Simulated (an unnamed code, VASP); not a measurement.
One calculation of Cd2P, two programs

```
Cd P
1.0
     4.40787    0.00000    0.00000
     0.00000    4.40787    0.00000
     0.00000    0.00000    6.74872
Cd P
4 2
Direct
  0.00000 0.00000 0.00000
  0.50000 0.50000 0.00000
  0.00000 0.50000 0.36080
  0.50000 0.00000 0.63920
  0.00000 0.50000 0.75413
  0.50000 0.00000 0.24587
```

Alike in both runs: functional r2SCAN; k mesh 8 × 8 × 6; occupations gaussian, width 0.1 eV; no spin polarisation.

The unnamed code relaxed the structure, and its values are those at the end. VASP's run is a single point on that final structure, the one shown.

|  | VASP | unnamed code |
| --- | --- | --- |
| version | VASP 6.6.1 | unnamed code |
| potentials or method | VASP PAW PBE potentials, release 64 (Cd, P) | scalar-relativistic, plane waves, PAW |
| plane-wave cutoff (eV) | 520 | 500 |
| valence electrons in the cell | 58 | 90 |

```tsv
	VASP	unnamed code	unnamed code less VASP
gap on the k mesh at the Fermi level (eV)	none	none	-
pressure (GPa)	0.3	0.0	-0.32
rms of the force components (eV/Å)	0.005	0.000	-0.0046
```

VASP's potentials were made for PBE, not for r2SCAN. A gap of «none» marks a metal or a gap that the smearing closes. VASP's potentials hold 58 valence electrons a cell and the unnamed code's 90, so a difference there can come from the potentials and not from the codes.

Time and hardware:

|  | unnamed code | VASP |
| --- | --- | --- |
| wall time | 263 s | not given |
| run on | 1 thread | 1 core |
| processor | Intel Xeon Platinum 8581C (Emerald Rapids) | Intel Xeon Platinum 8488C (Sapphire Rapids) |
| launch command | `dft run input.yaml --threads 1 --pin off --max-ram 2560MiB --backend cpu --events-out ev --progress --plain --runs-dir out` | `mpirun -np 1 vasp_std > vasp.out` |

Each time is that of a single run on a shared host, so it is rough. The unnamed code's time covers its whole relaxation, of 9 steps. The unnamed code was a development build. These times show the scale of the cost.
